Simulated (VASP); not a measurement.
# Zr2BeMo3: single point with PBE

Zr2BeMo3:

```
Zr Be Mo
1.0
     4.05744    0.00000    0.00000
     0.00000    4.05744    0.00000
     0.00000    0.00000    6.48566
Zr Be Mo
2 1 3
Direct
  0.50000 0.00000 0.89398
  0.00000 0.50000 0.89398
  0.50000 0.50000 0.59002
  0.50000 0.00000 0.33404
  0.00000 0.50000 0.33404
  0.00000 0.00000 0.58658
```

The cell was generated, and may not be a known phase.

```
Program             : VASP 6.6.1
Task                : single point
Functional          : PBE
Potentials or basis : VASP PAW PBE potentials, release 64 (Zr_sv, Be, Mo_sv)
Cutoff              : 600 eV
k mesh              : 4 × 4 × 3
Occupations         : gaussian, width 0.2 eV
Spin                : no spin polarisation
```

- Pressure: 0.4 GPa
- Largest force: 0.025 eV/Å
- Band gap on the k mesh: zero (bands 34 and 35 overlap by 0.99 eV)

Forces in eV/Å, atoms in the order of the input:
```
Zr   0.000  0.000  0.017
Zr   0.000  0.000  0.017
Be   0.000  0.000  0.016
Mo   0.000  0.000 -0.025
Mo   0.000  0.000 -0.025
Mo   0.000  0.000  0.000
```

Stress tensor (GPa, compression positive):
```
0.26 0.00 0.00
0.00 0.26 0.00
0.00 0.00 0.77
```

Levels at points of the mesh, in eV from the Fermi level:
```csv
k point,band 31,band 32,band 33,band 34,band 35,band 36,band 37,band 38
"(0.00, 0.00, 0.00)",-1.95,-1.58,-1.31,0.81,0.83,0.83,1.57,2.31
"(0.50, 0.00, 0.00)",-0.72,-0.68,-0.67,-0.04,-0.01,0.62,0.74,0.97
"(0.50, 0.50, 0.00)",-1.26,-1.25,-0.18,-0.18,0.07,1.21,1.37,1.37
```

Wall time 100 s on 1 thread of Intel Xeon 8481C, with other jobs on the host, peak memory 0.25 GiB.

Caveat: the k points lie up to 0.39 Å⁻¹ apart, too coarse for converged energies and pressures of a metal.
